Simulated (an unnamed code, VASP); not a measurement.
# Sc12C in VASP and in the unnamed code

```xyz
13
Lattice="6.6200 0.0000 0.0000 -4.9650 8.5996 0.0000 0.0000 0.0000 5.2761" Properties=species:S:1:pos:R:3 pbc="T T T"
Sc   -0.0044   -0.0242    0.1636
Sc   -0.0039    2.0724    2.5111
Sc   -1.6980    2.8816   -0.0790
Sc   -1.6873    4.7592    2.6706
Sc   -3.2797    5.6922    0.0426
Sc   -3.2510    7.6164    2.6869
Sc    3.3108   -0.0803    0.0718
Sc    3.2974    1.9462    2.4779
Sc    1.6771    2.8936   -0.1166
Sc    1.6797    4.7455    2.5989
Sc   -0.0514    5.6486    0.0598
Sc   -0.0519    7.6074    2.6997
C     0.0020    0.1248    3.3323
```

Alike in both runs: functional PBE; k mesh 3 × 2 × 3; occupations gaussian, width 0.05 eV; no spin polarisation.

The unnamed code relaxed the structure, and its values are those at the end. VASP's run is a single point on that final structure, the one shown.

|  | VASP | unnamed code |
| --- | --- | --- |
| version | VASP 6.6.1 | unnamed code |
| potentials or method | VASP PAW PBE potentials, release 64 (Sc_sv, C) | scalar-relativistic, plane waves, PAW |
| plane-wave cutoff (eV) | 520 | 420 |
| valence electrons in the cell | 136 | 136 |

```tsv
	VASP	unnamed code	unnamed code less VASP
rms of the force components (eV/Å)	0.015	0.006	-0.0096
```

The k mesh is coarse, so the values compare programs but aren't converged.

Run times:

|  | VASP | unnamed code |
| --- | --- | --- |
| wall time | not given | 31 s |
| run on | 1 core | 2 threads |
| processor | AMD EPYC 7R43 (Zen 3) | Intel Xeon 6975P-C (Granite Rapids) |
| launch command | `mpirun -np 1 vasp_std > vasp.out` | `dft run input.yaml --threads 2 --pin off --max-ram 5120MiB --backend cpu --events-out ev --progress --plain --runs-dir out` |

Each run was timed once on a host shared with other jobs, which can slow it. The unnamed code's time covers its whole relaxation, of 6 steps. The unnamed code was a development build.
